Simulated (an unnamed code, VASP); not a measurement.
NiMoIrPdW: VASP beside the unnamed code

File INCAR:

```
SYSTEM = NiMoIrPdW
ALGO = Normal
EDIFF = 1E-6
EDIFFG = -0.01
ENCUT = 600
GGA = PS
IBRION = 2
ISIF = 3
ISMEAR = -1
ISPIN = 2
IVDW = 12
LASPH = .TRUE.
LCHARG = .FALSE.
LMAXMIX = 4
LORBIT = 11
LREAL = .FALSE.
LWAVE = .FALSE.
MAGMOM = 1 1 0 0.6 0
NELM = 150
NSW = 60
PREC = Accurate
SIGMA = 0.05
```

Contents of KPOINTS:

```
k-points
0
G
  5 5 4
  0 0 0
```

File POSCAR:

```
NiMoIrPdW
1.0
    4.1467000000      0.0000000000      0.0000000000
   -2.0733500000      3.5911500000      0.0000000000
    0.0000000000      0.0000000000      5.4162900000
Ni Mo Pd Ir W
1 1 1 1 1
Direct
    0.0000000000      0.0000000000      0.0222100000
    0.6666700000      0.3333300000      0.4599600000
    0.3333300000      0.6666700000      0.7460100000
    0.3333300000      0.6666700000      0.2564100000
    0.6666700000      0.3333300000      0.9998500000
```

File input.yaml:

```yaml
crystal:
  lattice:
    - [4.1467, 0.0, 0.0]
    - [-2.07335, 3.59115, 0.0]
    - [0.0, 0.0, 5.41629]
  atoms:
    - { symbol: Ni, position: [0.0, 0.0, 0.02221], spin: 1.0 }
    - { symbol: Mo, position: [0.66667, 0.33333, 0.45996], spin: 1.0 }
    - { symbol: Pd, position: [0.33333, 0.66667, 0.74601] }
    - { symbol: Ir, position: [0.33333, 0.66667, 0.25641], spin: 0.6 }
    - { symbol: W, position: [0.66667, 0.33333, 0.99985] }
hamiltonian:
  xc: pbesol
  pseudopotentials: { kind: paw }
  dispersion: d3bj
magnetization:
  spin_polarized: true
kpoints:
  mp_grid: { grid: [5, 5, 4] }
scf:
  occupations: { method: fermi_dirac, width: 0.05 }
output:
  forces: true
  stress: true
  eigenvalues: true
relax:
  f_tol: 0.01
  max_steps: 40
  cell: { stress_tol: 0.05 }
```

Alike in both runs: task relaxation of cell and atoms; functional PBEsol; dispersion D3(BJ); k mesh 5 × 5 × 4; occupations fermi-dirac, width 0.05 eV; collinear spin.

```csv
,VASP,unnamed code
version,VASP 6.6.1,unnamed code
potentials or method,"VASP PAW PBE potentials, release 64 (Ni, Mo_sv, Pd, Ir, W_sv)",unnamed-code PAW
plane-wave cutoff (eV),600,420
valence electrons in the cell,57,81
```

The unnamed code gave:

```
gap on the k mesh at the Fermi level, each at its own relaxed structure (eV)  : none
net moment per atom (μB)                                                      : 0.00
relaxed volume (Å³/atom)                                                      : 15.16
relaxed length of the cell vector where the two differ most in proportion (Å) : 4.062
```

Estimate VASP's values.

gap on the k mesh at the Fermi level, each at its own relaxed structure (eV): none; net moment per atom (μB): 0.00; relaxed volume (Å³/atom): 15.18; relaxed length of the cell vector where the two differ most in proportion (Å): 4.065.

VASP's potentials were made for PBE, not for PBEsol. A gap of «none» marks a metal or a gap that the smearing closes. VASP's potentials hold 57 valence electrons a cell and the unnamed code's 81, so a difference there can come from the potentials and not from the codes.

Neither program's run includes spin-orbit coupling. Noted on the unnamed code's run: the plane-wave basis is chosen anew once the cell has moved, so the energies of steps on either side of that aren't comparable.

Time and hardware:

|  | VASP | unnamed code |
| --- | --- | --- |
| wall time | not given | 22 s |
| run on | 1 core | 8 threads |
| processor | virtual AMD Turin | Intel Xeon Platinum 8488C (Sapphire Rapids) |
| launch command | `mpirun -np 1 vasp_std > vasp.out` | `dft run input.yaml --threads 8 --pin off --max-ram 20480MiB --backend cpu --events-out ev --progress --plain --runs-dir out` |

Each run was timed once on a shared host, so it is rough. The unnamed code's time covers its whole relaxation, of 10 steps. The unnamed code was a development build. These times show the scale of the cost.
